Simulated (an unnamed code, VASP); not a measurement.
## ZrC3: VASP beside the unnamed code

```
Zr C
1.0
     0.00000    2.73427    2.73427
     2.73427    0.00000    2.73427
     2.73427    2.73427    0.00000
Zr C
1 3
Direct
  0.00000 0.00000 0.00000
  0.50000 0.50000 0.50000
  0.25000 0.25000 0.25000
  0.75000 0.75000 0.75000
```

Alike in both runs: functional PBE; k mesh 6 × 6 × 6; occupations gaussian, width 0.1 eV; no spin polarisation.

The unnamed code relaxed the structure, and its values are those at the end. VASP's run is a single point on that final structure, the one shown.

|  | VASP | unnamed code |
| --- | --- | --- |
| version | VASP 6.6.1 | unnamed code |
| potentials or method | VASP PAW PBE potentials, release 64 (Zr_sv, C), cutoff 600 eV | scalar-relativistic, plane waves, PAW |
| valence electrons in the cell | 24 | 24 |

```tsv
	VASP	unnamed code	unnamed code less VASP
gap on the k mesh at the Fermi level (eV)	none	none	-
pressure (GPa)	-0.1	-0.2	-0.09
```

A gap of «none» marks a metal or a gap that the smearing closes.

How long it took:

|  | VASP | unnamed code |
| --- | --- | --- |
| wall time | not given | 2.7 s |
| run on | 1 core | 1 thread |
| processor | Intel Xeon 8259CL | Intel Xeon 6975P-C (Granite Rapids) |
| launch command | `mpirun -np 1 vasp_std > vasp.out` | `dft run input.yaml --threads 1 --pin off --max-ram 2560MiB --backend cpu --events-out ev --progress --plain --runs-dir out` |

Each time is that of a single run on a shared host, so it is rough. The unnamed code's time covers its whole relaxation, of 5 steps. The unnamed code was a development build. These times show the scale of the cost.
